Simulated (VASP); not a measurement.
Runs of VASP 6.6.1 on Rb. The structure is that of space group Im-3m (No. 229), or close to it. The cells are those of the table. 

```csv
spin,cell,k mesh,cutoff (eV),gap on the mesh (eV),pressure (GPa)
off,"a = 4.986 Å, angles 109.5°, 1 atom",13 × 13 × 13,520,none,0.1
off,"a = 5.121 Å, angles 109.5°, 1 atom",13 × 13 × 13,520,none,-0.1
"non-collinear, zero start, SOC","a = 5.055 Å, angles 109.5°, 1 atom",8 × 8 × 8,500,-,0.0
off,"a = 5.249 Å, angles 109.5°, 1 atom",13 × 13 × 13,520,none,-0.2
off,"a = 5.055 Å, angles 109.5°, 1 atom",13 × 13 × 13,520,none,0.0
off,"a = 4.844 Å, angles 109.5°, 1 atom",13 × 13 × 13,520,none,(a)
off,"a = 5.186 Å, angles 109.5°, 1 atom",13 × 13 × 13,520,none,-0.2
off,"a = 4.916 Å, angles 109.5°, 1 atom",13 × 13 × 13,520,none,0.2
```

Alike in all rows: task single point; level revPBE; potentials or basis VASP PAW PBE potentials, release 64 (Rb_sv); smearing fermi-dirac 0.1 eV.

Problem. Fill in the values left out.

Solution. (a) 0.4.

Caveats: the PAW data sets were made with another functional, which shifts forces and pressure a little.

A k mesh can miss the band edges, and rows without SOC leave out spin-orbit coupling on Rb.

A gap of «none» marks levels without a gap at the run's occupations.

Wall times: revPBE single point (7 runs), 24 s to 1.8 min each; revPBE single point with spin-orbit coupling, 2.1 min. They ran on one MPI rank of various AMD EPYC and Intel Xeon processors. Launch command of the longest: `mpirun -np 1 vasp_ncl > vasp.out`. This isn't a like-for-like benchmark. The hosts were shared with other jobs, which can slow a run.
